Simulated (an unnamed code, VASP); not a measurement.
# TiSi4Ir: VASP beside the unnamed code

```xyz
6
Lattice="3.6068 0.0000 0.0000 0.0000 3.6068 0.0000 0.0000 0.0000 7.2930" Properties=species:S:1:pos:R:3 pbc="T T T"
Ti    0.0000    0.0000    0.0000
Si    1.8034    0.0000    5.3776
Si    0.0000    1.8034    1.9154
Si    1.8034    0.0000    1.9154
Si    0.0000    1.8034    5.3776
Ir    1.8034    1.8034    3.6465
```

Change from the starting cell: species swapped into the NaYF4 type (P4/mmm, No. 123).

Alike in both runs: functional PBE; k mesh 6 × 6 × 4; occupations gaussian, width 0.1 eV; no spin polarisation.

The unnamed code relaxed the structure, and its values are those at the end. VASP's run is a single point on that final structure, the one shown.

|  | VASP | unnamed code |
| --- | --- | --- |
| version | VASP 6.6.1 | unnamed code |
| potentials or method | VASP PAW PBE potentials, release 64 (Ti_sv, Si, Ir) | scalar-relativistic, plane waves, PAW |
| plane-wave cutoff (eV) | 500 | 420 |
| valence electrons in the cell | 37 | 45 |

|  | VASP | unnamed code | unnamed code less VASP |
| --- | --- | --- | --- |
| gap on the k mesh at the Fermi level (eV) | none | none | - |
| pressure (GPa) | -0.1 | -0.1 | -0.05 |
| rms of the force components (eV/Å) | 0.010 | 0.005 | -0.0049 |

A gap of «none» marks a metal or a gap that the smearing closes. VASP's potentials hold 37 valence electrons a cell and the unnamed code's 45, so a difference there can come from the potentials and not from the codes.

Neither program's run includes spin-orbit coupling.

Run times:

|  | VASP | unnamed code |
| --- | --- | --- |
| wall time | not given | 11 s |
| run on | 1 core | 1 thread |
| processor | AMD EPYC 9R45 (Zen 5) | Intel Xeon 6975P-C (Granite Rapids) |
| launch command | `mpirun -np 1 vasp_std > vasp.out` | `dft run input.yaml --threads 1 --pin off --max-ram 2560MiB --backend cpu --events-out ev --progress --plain --runs-dir out` |

Each time is that of a single run on a host shared with other jobs, which can slow it. The unnamed code's time covers its whole relaxation, of 3 steps. The unnamed code was a development build. These times show the scale of the cost.
